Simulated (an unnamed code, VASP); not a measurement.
## One calculation of As, two programs

```
CELL_PARAMETERS angstrom
5.27053 0.00000 0.00000
0.00000 5.27053 0.00000
0.00000 0.00000 5.27053
ATOMIC_POSITIONS crystal
As 0.00000 0.00000 0.00000
As 0.50000 0.50000 0.50000
As 0.25000 0.00000 0.50000
As 0.75000 0.00000 0.50000
As 0.50000 0.25000 0.00000
As 0.50000 0.75000 0.00000
As 0.00000 0.50000 0.25000
As 0.00000 0.50000 0.75000
```

Alike in both runs: task relaxation of cell and atoms; functional PBEsol; k mesh 5 × 5 × 5; occupations fermi-dirac, width 0.1 eV; no spin polarisation.

|  | VASP | unnamed code |
| --- | --- | --- |
| version | VASP 6.6.1 | unnamed code |
| potentials or method | VASP PAW PBE potentials, release 64 (As) | plane waves (420 eV) with PAW, scalar-relativistic |
| plane-wave cutoff (eV) | 600 | 420 |
| valence electrons in the cell | 40 | 120 |

VASP gave:

| Item | Value |
| --- | --- |
| relaxed volume (Å³/atom) | 18.80 |
| relaxed length of the cell vector where the two differ most in proportion (Å) | 5.318 |

**Question.** What did the unnamed code give for the same quantities?

**Answer.** Relaxed volume (Å³/atom): 18.76; relaxed length of the cell vector where the two differ most in proportion (Å): 5.314.

VASP's potentials were made for PBE, not for PBEsol, and the unnamed code warns of the same on its side. VASP's potentials hold 40 valence electrons a cell and the unnamed code's 120, so a difference there can come from the potentials and not from the codes.

Cost of the runs:

- unnamed code: 11 s of wall time on 4 threads of an Arm Neoverse V1, started by `dft run input.yaml --threads 4 --pin off --max-ram 8192MiB --backend cpu --events-out ev --progress --plain --runs-dir out`.

Each run was timed once on a shared host, so it is rough. The unnamed code's time covers its whole relaxation, of 5 steps. The unnamed code was a development build. These times show the scale of the cost.
